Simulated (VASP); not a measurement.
# Ti (P6/mmm) in VASP: single point with PBEsol

Aim: the single point of Ti with PBEsol.

Program: VASP 6.6.1. These are calculated values, not measurements. Logs are shortened: lines on timing, memory, paths and dates and some standing lists are left out, and cuts for length are marked.

### 1 The cell of the first run

The structure is hexagonal, space group P6/mmm (No. 191). Conventional cell: a = 4.567 Å, b = 4.567 Å, c = 2.826 Å, α = 90.00°, β = 90.00°, γ = 120.00°. Within 3.7 Å of Ti (site symmetry 6/mmm) lie 14 Ti at 2.83 to 2.99 Å. Within 3.5 Å of Ti (site symmetry -6m2) lie 11 Ti at 2.64 to 2.99 Å.

This isn't the form of Ti at room conditions, which is hcp.

### 2 Single point, PBEsol

Contents of INCAR:

```
SYSTEM = Ti
ALGO = Normal
EDIFF = 1E-6
ENCUT = 500
GGA = PS
GGA_COMPAT = .FALSE.
ISIF = 2
ISMEAR = 0
LASPH = .TRUE.
LCHARG = .FALSE.
LREAL = .FALSE.
LWAVE = .FALSE.
NBANDS = 25
NELM = 120
PREC = Accurate
SIGMA = 0.1
```

Contents of KPOINTS:

```
k-points
0
G
  6 6 6
  0 0 0
```

Contents of POSCAR:

```
Ti
1.0
    4.5673748300      0.0000000000      0.0000000000
   -2.2836874200      3.9554626300      0.0000000000
    0.0000000000      0.0000000000      2.8262442700
Ti
3
Direct
    0.0000000000      0.0000000000      0.0000000000
    0.3333333300      0.6666666700      0.5000000000
    0.6666666700      0.3333333300      0.5000000000
```

Potentials or basis: VASP PAW PBE potentials, release 64 (Ti_sv).

Command:

```bash
$ cat potpaw_PBE.64/Ti_sv/POTCAR > POTCAR
$ mpirun -np 1 vasp_std > vasp.out
```

OUTCAR:

```text
SYSTEM = Ti
   EDIFF = 1E-6
   ENCUT = 500
   GGA = PS
   ISIF = 2
   ISMEAR = 0
   LASPH = .TRUE.
   LREAL = .FALSE.
   NELM = 120
   PREC = Accurate

 ion  position               nearest neighbor table
   1  0.000  0.000  0.000-
   2  0.333  0.667  0.500-   3 2.64   3 2.64   3 2.64
   3  0.667  0.333  0.500-   2 2.64   2 2.64   2 2.64

  LATTYP: Found a hexagonal cell.
 ALAT       =     4.5673748300
 C/A-ratio  =     0.6187896495

  Lattice vectors:

 A1 = (   4.5673748300,   0.0000000000,   0.0000000000)
 A2 = (  -2.2836874200,   3.9554626300,   0.0000000000)
 A3 = (   0.0000000000,   0.0000000000,   2.8262442700)

Analysis of symmetry for initial positions (statically):
=====================================================================
 Subroutine PRICEL returns:
 Original cell was already a primitive cell.

 Routine SETGRP: Setting up the symmetry group for a
 hexagonal supercell.

 Subroutine GETGRP returns: Found 24 space group operations
 (whereof 24 operations were pure point group operations)
 out of a pool of 24 trial point group operations.

The static configuration has the point symmetry D_6h.

Analysis of symmetry for dynamics (positions and initial velocities):
=====================================================================
 Subroutine PRICEL returns:
 Original cell was already a primitive cell.

 Routine SETGRP: Setting up the symmetry group for a
 hexagonal supercell.

 Subroutine GETGRP returns: Found 24 space group operations
 (whereof 24 operations were pure point group operations)
 out of a pool of 24 trial point group operations.

The dynamic configuration has the point symmetry D_6h.

 Subroutine INISYM returns: Found 24 space group operations
 (whereof 24 operations are pure point group operations),
 and found     1 'primitive' translations

----------------------------------------------------------------------------------------

                                     Primitive cell

  volume of cell :      51.0592

  direct lattice vectors                    reciprocal lattice vectors
     4.567374830  0.000000000  0.000000000     0.218944150  0.126407464  0.000000000
    -2.283687420  3.955462630  0.000000000     0.000000000  0.252814928  0.000000000
     0.000000000  0.000000000  2.826244270     0.000000000  0.000000000  0.353826458

  length of vectors
     4.567374830  4.567374831  2.826244270     0.252814928  0.252814928  0.353826458

  position of ions in fractional coordinates (direct lattice)
     0.000000000  0.000000000  0.000000000
     0.333333330  0.666666670  0.500000000
     0.666666670  0.333333330  0.500000000

  ion indices of the primitive-cell ions
   primitive index   ion index
                 1           1
                 2           2
                 3           3

----------------------------------------------------------------------------------------

 KPOINTS: k-points

Automatic generation of k-mesh.
 Grid dimensions read from file:
 generate k-points for:    6    6    6

 Generating k-lattice:

  Cartesian coordinates                     Fractional coordinates (reciprocal lattice)
     0.036490692  0.021067911  0.000000000     0.166666667  0.000000000  0.000000000
     0.000000000  0.042135821  0.000000000     0.000000000  0.166666667  0.000000000
     0.000000000  0.000000000  0.058971076     0.000000000  0.000000000  0.166666667

  Length of vectors
     0.042135821  0.042135821  0.058971076

  Shift w.r.t. Gamma in fractional coordinates (k-lattice)
     0.000000000  0.000000000  0.000000000

 Subroutine IBZKPT returns following result:
 ===========================================

 Found     28 irreducible k-points:

 Following reciprocal coordinates:
            Coordinates               Weight
  0.000000  0.000000  0.000000      1.000000
  0.166667 -0.000000  0.000000      6.000000
  0.333333  0.000000  0.000000      6.000000
  0.500000  0.000000  0.000000      3.000000
  0.166667  0.166667  0.000000      6.000000
  0.333333  0.166667  0.000000     12.000000
[... 16 lines left out ...]
  0.166667 -0.000000  0.500000      6.000000
  0.333333  0.000000  0.500000      6.000000
 [... further k-points ...]
   k-points           NKPTS =     28   k-points in BZ     NKDIM =     28   number of bands    NBANDS=     25
   number of dos      NEDOS =    301   number of ions     NIONS =      3
   total plane-waves  NPLWV =  31104
   dimension x,y,z NGX =    36 NGY =   36 NGZ =   24
   dimension x,y,z NGXF=    72 NGYF=   72 NGZF=   48
   ions per type =               3
   NGX,Y,Z   is equivalent  to a cutoff of  13.10, 13.10, 14.12 a.u.
   NGXF,Y,Z  is equivalent  to a cutoff of  26.21, 26.21, 28.23 a.u.
 SYSTEM =  Ti
   PREC   = accura    normal or accurate (medium, high low for compatibility)
   ISTART =      0    job   : 0-new  1-cont  2-samecut
   ICHARG =      2    charge: 1-file 2-atom 10-const
   ISPIN  =      1    spin polarized calculation?
   LNONCOLLINEAR =      F non collinear calculations
   LSORBIT =      F    spin-orbit coupling
   LASPH  =      T    aspherical Exc in radial PAW
   ENCUT  =  500.0 eV  36.75 Ry    6.06 a.u.   8.33  8.33  5.15*2*pi/ulx,y,z
   NELM   =    120;   NELMIN=  2; NELMDL= -5     # of ELM steps
   EDIFF  = 0.1E-05   stopping-criterion for ELM
   LREAL  =      F    real-space projection
   EDIFFG = 0.1E-04   stopping-criterion for IOM
   NSW    =      0    number of steps for IOM
   IBRION =     -1    ionic relax: 0-MD 1-quasi-New 2-CG
   NFREE  =      0    steps in history (QN), initial steepest desc. (CG)
   ISIF   =      2    stress and relaxation
   ISYM   =      2    0-nonsym 1-usesym 2-fastsym
   POTIM  = 0.5000    time-step for ionic-motion
   TEBEG  =    0.0;   TEEND  =   0.0 temperature during run
   PSTRESS=    0.0 pullay stress
   NELECT =      36.0000    total number of electrons
   NUPDOWN=      -1.0000    fix difference up-down
   EMIN   =  10.00;   EMAX   =-10.00  energy-range for DOS
   EFERMI =   0.00;   METHOD = LEGACY
   ISMEAR =     0;   SIGMA  =   0.10  broadening in eV -4-tet -1-fermi 0-gaus
   EFERMI_NEDOS =   21; number of points for ismear=-14 and -15
   IALGO  =     38    algorithm
   IMIX   =      4    mixing-type and parameters
     AMIX     =   0.40;   BMIX     =  1.00
     AMIX_MAG =   1.60;   BMIX_MAG =  1.00
  volume/ion in A,a.u.               =      17.02       114.85
  Fermi-wavevector in a.u.,A,eV,Ry     =   1.457084  2.753489 28.886426  2.123092
  Thomas-Fermi vector in A             =   2.573926
   LORBIT       =      0    0 simple, 1 ext, 2 COOP (PROOUT), +10 PAW based schemes
   GGA     = PS    functional components
   LHFCALC =     F    Hartree Fock is set to
   AEXX    =    0.0000 exact exchange contribution
   IVDW    =     0    specifies the selected vdW correction
   LEPSILON=     F    determine dielectric tensor
   LRPA    =     F    only Hartree local field effects (RPA)
 non-spin polarized calculation
 Gauss-broadening in eV      SIGMA  =   0.10
  energy-cutoff  :      500.00
  volume of cell :       51.06
 maximum number of plane-waves:      1313
 NGX is ok and might be reduce to    36

 number of electron      35.9999989 magnetization

 Free energy of the ion-electron system (eV)
  ---------------------------------------------------
  ext. energy  EPLUGINS =         0.00000000
  ---------------------------------------------------
  free energy    TOTEN  =       -25.04489737 eV

  energy without entropy =      -25.03014037  energy(sigma->0) =      -25.03751887

 E-fermi :   8.2756     XC(G=0): -11.7341

 val. band max:        8.2663666176   @ k =   0.0000   0.0000   0.0000
 cond. band min:       8.3304729104   @ k =   0.3333   0.3333   0.3333
 fundamental gap:      0.0641062928
 Fermi energy:         8.2755833291

 k-point     1 :       0.0000    0.0000    0.0000
  band No.  band energies     occupation
      1     -48.3553      2.00000
      2     -48.0880      2.00000
      3     -47.9180      2.00000
      4     -24.7710      2.00000
      5     -24.7710      2.00000
      6     -24.6574      2.00000
[... 17 lines left out ...]
     24      10.1287      0.00000
     25      10.2159      0.00000

 k-point     2 :       0.1667   -0.0000    0.0000
  band No.  band energies     occupation
      1     -48.3516      2.00000
      2     -48.0810      2.00000
      3     -47.9290      2.00000
      4     -24.8363      2.00000
      5     -24.8108      2.00000
      6     -24.5908      2.00000
[... 17 lines left out ...]
     24       9.8311      0.00000
     25      10.6785      0.00000

 k-point     3 :       0.3333    0.0000    0.0000
  band No.  band energies     occupation
      1     -48.3446      2.00000
      2     -48.0604      2.00000
      3     -47.9574      2.00000
      4     -24.9091      2.00000
      5     -24.7932      2.00000
      6     -24.5152      2.00000
[... 17 lines left out ...]
     24      10.4011      0.00000
     25      10.9744      0.00000

 k-point     4 :       0.5000    0.0000    0.0000
  band No.  band energies     occupation
      1     -48.3413      2.00000
      2     -48.0424      2.00000
      3     -47.9792      2.00000
      4     -24.9366      2.00000
      5     -24.7429      2.00000
      6     -24.5275      2.00000
[... 17 lines left out ...]
     24      10.3382      0.00000
     25      10.9611      0.00000
[... 477 lines left out ...]
 k-point    22 :       0.0000    0.0000    0.5000
  band No.  band energies     occupation
      1     -48.2844      2.00000
      2     -48.0441      2.00000
      3     -47.8634      2.00000
      4     -24.7842      2.00000
      5     -24.6957      2.00000
      6     -24.6663      2.00000
[... 17 lines left out ...]
     24      11.2601      0.00000
     25      11.8315      0.00000

 k-point    23 :       0.1667   -0.0000    0.5000
  band No.  band energies     occupation
      1     -48.2844      2.00000
      2     -48.0335      2.00000
      3     -47.8742      2.00000
      4     -24.7990      2.00000
      5     -24.7630      2.00000
      6     -24.6666      2.00000
[... 17 lines left out ...]
     24      11.3267      0.00000
     25      11.3476      0.00000

 k-point    24 :       0.3333    0.0000    0.5000
  band No.  band energies     occupation
      1     -48.2843      2.00000
      2     -48.0063      2.00000
      3     -47.9020      2.00000
      4     -24.8403      2.00000
      5     -24.8122      2.00000
      6     -24.6671      2.00000
[... 17 lines left out ...]
     24      11.4066      0.00000
     25      11.4187      0.00000

 [... further k-points ...]

------------------------ aborting loop because EDIFF is reached ----------------------------------------

  FORCE on cell =-STRESS in cart. coord.  units (eV):
  Direction    XX          YY          ZZ          XY          YZ          ZX
  --------------------------------------------------------------------------------------
  -------------------------------------------------------------------------------------
  Total       -1.2248981     -1.2248981     -1.1818398      0.0000000     -0.0000000     -0.0000000
  in kB      -38.4358881    -38.4358881    -37.0847667      0.0000000     -0.0000000     -0.0000000
  external PRESSURE =     -37.9855143 kB  Pullay stress =       0.0000000 kB

 VOLUME and BASIS-vectors are now :
 -----------------------------------------------------------------------------
  energy-cutoff  :      500.00
  volume of cell :       51.06
      direct lattice vectors                 reciprocal lattice vectors
     4.567374830  0.000000000  0.000000000     0.218944150  0.126407464  0.000000000
    -2.283687420  3.955462630  0.000000000     0.000000000  0.252814928  0.000000000
     0.000000000  0.000000000  2.826244270     0.000000000  0.000000000  0.353826458

 POSITION                                       TOTAL-FORCE (eV/Angst)
 -----------------------------------------------------------------------------------
      0.00000      0.00000      0.00000         0.000000     -0.000000      0.000000
     -0.00000      2.63698      1.41312         0.000000     -0.000000      0.000000
      2.28369      1.31849      1.41312        -0.000000      0.000000      0.000000
 -----------------------------------------------------------------------------------
    total drift:                               -0.000000      0.000000      0.000000

  FREE ENERGIE OF THE ION-ELECTRON SYSTEM (eV)
  ---------------------------------------------------
  free  energy   TOTEN  =       -25.0448973690 eV

  energy  without entropy=      -25.0301403652  energy(sigma->0) =      -25.03751887
```

Run time: 30 s. Hardware: 1 thread of Intel Xeon 8481C, shared host; peak memory 0.18 GiB.

Results:

```yaml
Free_energy: -25.0449 eV
Pressure: -3.8 GPa
Band_gap_on_the_k_mesh: zero (bands 18 and 19 overlap by 0.23 eV)
```

Levels at points of the mesh, in eV from the Fermi level:
| k point | band 16 | band 17 | band 18 | band 19 | band 20 | band 21 |
| --- | --- | --- | --- | --- | --- | --- |
| (0.00, 0.00, 0.00) | -0.68 | -0.58 | -0.58 | -0.01 | 0.70 | 1.32 |
| (0.50, 0.00, 0.00) | -0.39 | -0.38 | -0.33 | 0.08 | 0.56 | 1.06 |
| (0.00, 0.00, 0.50) | -1.70 | -1.60 | -1.60 | 1.08 | 1.08 | 1.28 |
| (0.50, 0.00, 0.50) | -1.14 | -0.65 | -0.61 | 0.38 | 0.84 | 0.97 |

Caveat: the k points lie up to 0.37 Å⁻¹ apart; the PAW data sets were made with another functional, which shifts forces and pressure a little.

The gap in the log of VASP goes by the Fermi energy; the results here count the filled bands.